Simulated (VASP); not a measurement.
Set up this calculation in VASP 6.6.1, as the native input.

```yaml
Task: electric field gradients
Functional: LDA
Potentials_or_basis: VASP PAW LDA potentials, release 64 (Ta_sv_GW, Ru_sv)
Cutoff: 420 eV
k_mesh: 14 × 14 × 12
Occupations: fermi-dirac, width 0.15 eV
Spin: no spin polarisation
Dipole_correction: no
Further_INCAR_settings: ALGO = Normal; EDIFF = 1e-08; NBANDS = 22
```

The structure of TaRu lies in POSCAR:

```
TaRu
1.0
    3.0060130845      0.0000000000      0.0000000000
    0.0000000000      3.0060130845      0.0000000000
    0.0000000000      0.0000000000      3.3616253964
Ta Ru
1 1
Direct
    0.5000000000      0.5000000000      0.5000000000
    0.0000000000      0.0000000000      0.0000000000
```

These files were run (other wordings do the same):

INCAR

```
SYSTEM = TaRu
ALGO = Normal
EDIFF = 1E-8
ENCUT = 420
GGA = CA
GGA_COMPAT = .FALSE.
ISIF = 2
ISMEAR = -1
LASPH = .TRUE.
LCHARG = .FALSE.
LEFG = .TRUE.
LREAL = .FALSE.
LWAVE = .FALSE.
NBANDS = 22
NELM = 120
PREC = Accurate
SIGMA = 0.15
```

KPOINTS

```
k-points
0
G
  14 14 12
  0 0 0
```

Potentials or basis: VASP PAW LDA potentials, release 64 (Ta_sv_GW, Ru_sv).

The run is started by

```bash
$ cat potpaw_LDA.64/Ta_sv_GW/POTCAR potpaw_LDA.64/Ru_sv/POTCAR > POTCAR
$ mpirun -np 1 vasp_std > vasp.out
```

It gave:

```json
{
 "Pressure": "-0.9 GPa",
 "Band gap on the k mesh": "zero (an odd number of electrons rules out a gap without spin polarisation)",
 "Largest electric field gradient by atom": "Ta +14.4; Ru +34.7 V/Å²"
}
```

Caveat: without QUAD_EFG the Cq values of the log hold for a quadrupole moment of 1 mb, not for the nuclei; spin-orbit coupling is left out, which moves the levels of the heavy elements.

Run time: 66 s on 1 thread of Intel(R) Xeon(R) Platinum 8488C (Sapphire Rapids) (shared host), peak memory 0.23 GiB.
